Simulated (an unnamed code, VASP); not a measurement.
**Two plane-wave programs on SnS2**

POSCAR

```
SnS2
1.0
    3.7705774507      0.0000000000      0.0000000000
   -1.8852887254      3.2654158593      0.0000000000
    0.0000000000      0.0000000000      6.1406342826
Sn S
1 2
Direct
    0.0000000000      0.0000000000      0.0000000000
    0.3333333333      0.6666666667      0.2330192396
    0.6666666667      0.3333333333      0.7669807604
```

The input INCAR.step1:

```
ALGO = Normal
EDIFF = 1E-5
ENCUT = 550
GGA = PE
GGA_COMPAT = F
ISMEAR = 0
LASPH = T
LCHARG = F
LNONCOLLINEAR = T
LREAL = F
LSORBIT = T
LWAVE = T
MAGMOM = 0 0 0 0 0 0 0 0 0
NBANDS = 39
NELM = 200
PREC = Accurate
SIGMA = 0.01
```

File INCAR.step2:

```
ALGO = Normal
EDIFF = 1E-6
ENCUT = 550
GGA_COMPAT = F
ISIF = 2
ISMEAR = 0
ISTART = 1
LASPH = T
LCHARG = F
LMIXTAU = T
LNONCOLLINEAR = T
LORBIT = 11
LORBMOM = T
LREAL = F
LSORBIT = T
LWAVE = F
MAGMOM = 0 0 0 0 0 0 0 0 0
METAGGA = R2SCAN
NBANDS = 39
NELM = 200
PREC = Accurate
SIGMA = 0.01
```

KPOINTS

```
k-points
0
Gamma
  12 12 4
```

Input for the unnamed code:

```yaml
crystal:
  lattice:
    - [3.7705774507, 0.0, 0.0]
    - [-1.8852887254, 3.2654158593, 0.0]
    - [0.0, 0.0, 6.1406342826]
  atoms:
    - { symbol: Sn, position: [0.0, 0.0, 0.0] }
    - { symbol: S, position: [0.3333333333, 0.6666666667, 0.2330192396] }
    - { symbol: S, position: [0.6666666667, 0.3333333333, 0.7669807604] }
kpoints:
  mp_grid: { grid: [12, 12, 4] }
  band_path:
    path:
      - [0.0, 0.0, 0.0]
      - [0.5, 0.0, 0.0]
      - [0.3333333333, 0.3333333333, 0.0]
      - [0.0, 0.0, 0.5]
      - [0.5, 0.0, 0.5]
      - [0.3333333333, 0.3333333333, 0.5]
      - [0.0, -0.5, 0.25]
      - [0.0, 0.46875, 0.294271]
    npoints: 1
hamiltonian:
  xc: r2scan
scf:
  occupations: { method: fixed }
  n_extra_bands: 8
magnetization:
  noncollinear: true
  spin_orbit: true
output:
  forces: true
  stress: true
  eigenvalues: true
```

Change from the starting cell: hydrostatic strain +3.0%.

Alike in both runs: task single point; functional r2SCAN; k mesh 12 × 12 × 4; non-collinear spin, spin-orbit coupling.

|  | VASP | unnamed code |
| --- | --- | --- |
| version | VASP 6.6.1 | unnamed code |
| potentials or method | VASP PAW PBE potentials, release 64 (Sn_d, S) | plane waves, PAW |
| plane-wave cutoff (eV) | 550 | 500 |
| occupations | gaussian, width 0.01 eV | fixed |
| valence electrons in the cell | 26 | 26 |

|  | VASP | unnamed code | unnamed code less VASP |
| --- | --- | --- | --- |
| pressure (GPa) | -2.6 | -2.6 | +0.05 |
| traceless stress, the component that is largest in VASP (GPa) | 2.38 | 2.38 | +0.002 |
| rms of the force components (eV/Å) | 0.014 | 0.015 | +0.0014 |

VASP's potentials were made for PBE, not for r2SCAN. Atom by atom the forces differ by 0.001 eV/Å (rms over components).

How long it took:

|  | unnamed code | VASP |
| --- | --- | --- |
| wall time | 7.2 s | not given |
| run on | 2 threads | 1 core |
| processor | AMD EPYC 7R13 (Zen 3) | AMD EPYC 9R45 (Zen 5) |
| GPUs | 1 NVIDIA H100 GPU | none |
| launch command | not recorded | `mpirun -np 1 vasp_ncl > vasp.out` |

Each run was timed once on a host shared with other jobs, which can slow it. A run may also have computed things that aren't shown. The unnamed code was a development build.
